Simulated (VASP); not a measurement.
Here is a VASP 6.6.1 calculation.

INCAR

```
PREC = Accurate
ENCUT = 520
EDIFF = 1E-7
ISMEAR = 0
SIGMA = 0.1
LREAL = F
LASPH = T
NELM = 100
ALGO = Normal
ISIF = 2
LWAVE = F
LCHARG = F
NBANDS = 33
```

KPOINTS

```
regular mesh
0
Gamma
  4 4 3
```

File POSCAR:

```
CaGaH
1.0
    3.6596290100      0.0419137300     -0.0349053900
    0.0419137300      3.6300212800      0.0563081100
   -0.0621874400      0.1003203000      6.4552928000
Ca H Ga
2 2 2
Direct
    0.0546772676      0.4817920729      0.1789946275
    0.5386706294      0.9293821189      0.8861360646
    0.0361143308      0.9709161837      0.0188586534
    0.5035011869      0.3951689982      0.9727294920
    0.9608547199      0.4618437790      0.6918664415
    0.4723780139      0.9799393476      0.2926345969
```

Potentials or basis: VASP PAW LDA potentials, release 64 (Ca_sv, H, Ga_d).

Command:

```sh
$ cat potpaw_LDA.64/Ca_sv/POTCAR potpaw_LDA.64/H/POTCAR potpaw_LDA.64/Ga_d/POTCAR > POTCAR
$ mpirun -np 1 vasp_std > vasp.out
```

**Question.** Predict the largest force.

**Answer.** 4.426 eV/Å.

**Question.** Estimate the band gap on the k mesh.

**Answer.** Zero (band 24 reaches 6.19 eV, above the bottom of band 25 at 4.34 eV).

**Question.** What does it give for the pressure?

**Answer.** 19.0 GPa.

Stress tensor (GPa, compression positive):
```
19.07 -2.81 -0.65
-2.81 28.54  0.01
-0.65  0.01  9.51
```

Caveat: the k points lie up to 0.43 Å⁻¹ apart; forces of over 1 eV/Å act on the atoms, so gaps and moduli don't describe the material at rest.

The LDA single point behind this (6 atoms in its input) took 38 s of wall time on one MPI rank of Intel Xeon 6975P-C (Granite Rapids). The host was shared with other jobs, which can slow a run.
